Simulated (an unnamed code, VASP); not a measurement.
# One calculation of Ru, two programs

```
Ru
1.0
     2.70783    0.00000    0.00000
    -1.35391    2.34505    0.00000
     0.00000    0.00000    4.26810
Ru
2
Direct
  0.33333 0.66667 0.25000
  0.66667 0.33333 0.75000
```

Alike in both runs: task single point; functional LDA; k mesh 9 × 9 × 4; occupations gaussian, width 0.1 eV; no spin polarisation.

|  | VASP | unnamed code |
| --- | --- | --- |
| version | VASP 6.6.1 | unnamed code |
| potentials or method | VASP PAW LDA potentials, release 64 (Ru_pv), cutoff 520 eV | scalar-relativistic, plane waves, PAW |
| valence electrons in the cell | 28 | 32 |

```tsv
	VASP	unnamed code	unnamed code less VASP
gap on the k mesh at the Fermi level (eV)	none	none	-
pressure (GPa)	-10.7	-11.5	-0.79
traceless stress, the component that is largest in VASP (GPa)	-1.00	-1.11	-0.106
```

LDA's correlation is that of Perdew and Zunger in VASP and of Perdew and Wang (1992) in the unnamed code. A gap of «none» marks a metal or a gap that the smearing closes. VASP's potentials hold 28 valence electrons a cell and the unnamed code's 32, so a difference there can come from the potentials and not from the codes.

The k mesh is coarse, so the values compare programs but aren't converged.

Run times:

|  | VASP | unnamed code |
| --- | --- | --- |
| wall time | not given | 3 s |
| run on | 1 core | 3 threads |
| processor | Intel Xeon 6975P-C (Granite Rapids) | Intel Xeon at 2.6 GHz (Ice Lake) |
| launch command | `mpirun -np 1 vasp_std > vasp.out` | `dft run input.yaml --threads 3 --pin off --max-ram 6144MiB --backend cpu --events-out ev --progress --plain --runs-dir out` |

Each time is that of a single run on a host shared with other jobs, which can slow it. A time includes anything else that the run computed. The unnamed code was a development build.
